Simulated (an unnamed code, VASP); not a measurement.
**Two plane-wave programs on La**

File INCAR:

```
ALGO     = Normal         # electronic algorithm
EDIFF    = 1E-6           # SCF threshold, eV
ENCUT    = 520            # plane-wave cutoff, eV
GGA      = RP             # functional
ISIF     = 2              # what is computed and relaxed
ISMEAR   = -1             # smearing method
LASPH    = True           # aspherical terms in the spheres
LCHARG   = True           # write CHGCAR
LELF     = True           # ELF
LREAL    = False          # projectors in reciprocal space
LVHAR    = True         
LWAVE    = False          # write WAVECAR
NBANDS   = 30             # bands
NELM     = 60             # most SCF steps
PREC     = Accurate       # precision mode
SIGMA    = 0.1            # smearing width, eV
```

Contents of KPOINTS:

```
k-points
0
Gamma
  13 13 4
```

POSCAR

```
La
1.0
    3.7847871811      0.0000000000      0.0000000000
   -1.8923935905      3.2777218468      0.0000000000
    0.0000000000      0.0000000000     12.1597114532
La
4
Direct
    1.0000000000      1.0000000000      1.0000000000
    0.0000000000      0.0000000000      0.5000000000
    0.3333333333      0.6666666667      0.7500000000
    0.6666666667      0.3333333333      0.2500000000
```

Input for the unnamed code:

```yaml
crystal:
  lattice:
    - [3.7847871811, 0.0, 0.0]
    - [-1.8923935905, 3.2777218468, 0.0]
    - [0.0, 0.0, 12.1597114532]
  atoms:
    - { symbol: La, position: [1.0, 1.0, 1.0] }
    - { symbol: La, position: [0.0, 0.0, 0.5] }
    - { symbol: La, position: [0.3333333333, 0.6666666667, 0.75] }
    - { symbol: La, position: [0.6666666667, 0.3333333333, 0.25] }
hamiltonian:
  xc: rpbe
  pseudopotentials:
    kind: paw
    paw:
      La: "pseudopotentials/La.paw"
basis:
  ecutwfc: 420
  fft_grid_basis: typed
kpoints:
  mp_grid: { grid: [13, 13, 4], shift: [0, 0, 0] }
magnetization:
  spin_polarized: false
scf:
  occupations: { method: fermi_dirac, width: 0.1 }
output:
  stress: true
```

Alike in both runs: task single point; functional RPBE; k mesh 13 × 13 × 4; occupations fermi-dirac, width 0.1 eV; no spin polarisation.

|  | VASP | unnamed code |
| --- | --- | --- |
| version | VASP 6.6.1 | unnamed code |
| potentials or method | VASP PAW PBE potentials, release 64 (La) | plane waves (420 eV) with PAW, scalar-relativistic |
| plane-wave cutoff (eV) | 520 | 420 |
| valence electrons in the cell | 44 | 44 |

|  | VASP | unnamed code | unnamed code less VASP |
| --- | --- | --- | --- |
| pressure (GPa) | 1.0 | 1.0 | -0.04 |

VASP's potentials were made for PBE, not for RPBE. With one functional, cell and mesh, what is left measures potentials, basis and numerics.

Spin-orbit coupling is off throughout.
